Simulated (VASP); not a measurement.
A run of VASP 6.6.1 is set up as follows.

Contents of INCAR:

```
SYSTEM = H
PREC = Accurate ; ENCUT = 520
EDIFF = 1E-6 ; ISMEAR = -1
SIGMA = 0.01 ; LREAL = .FALSE.
LASPH = .TRUE. ; NELM = 80
ALGO = Normal ; ISIF = 2
LWAVE = .FALSE. ; LCHARG = .FALSE.
GGA = RP ; NBANDS = 8
```

File KPOINTS:

```
regular mesh
0
G
  1 1 1
  0 0 0
```

The input POSCAR:

```
H
1.0
   12.0000000000      0.0000000000      0.0000000000
    0.0000000000     12.3000000000      0.0000000000
    0.0000000000      0.0000000000     12.6000000000
H
2
Direct
    0.5000000000      0.5000000000      0.4703577148
    0.5000000000      0.5000000000      0.5296422852
```

Potentials or basis: VASP PAW PBE potentials, release 64 (H).

Run with:

```bash
$ cat potpaw_PBE.64/H/POTCAR > POTCAR
$ mpirun -np 1 vasp_gam > vasp.out
```

(1) What does it give for the largest force?

(2) Estimate the gap between the frontier levels.

Results:

(1) 0.015 eV/Å.

(2) 10.24 eV.

Caveat: the PAW data sets were made with another functional, which shifts forces and pressure a little.

Time and hardware: the RPBE single point behind this (2 atoms in its input) took 51 s (wall time) on one MPI rank of Intel Xeon 6975P-C (Granite Rapids). The host was shared, so the time is rough.
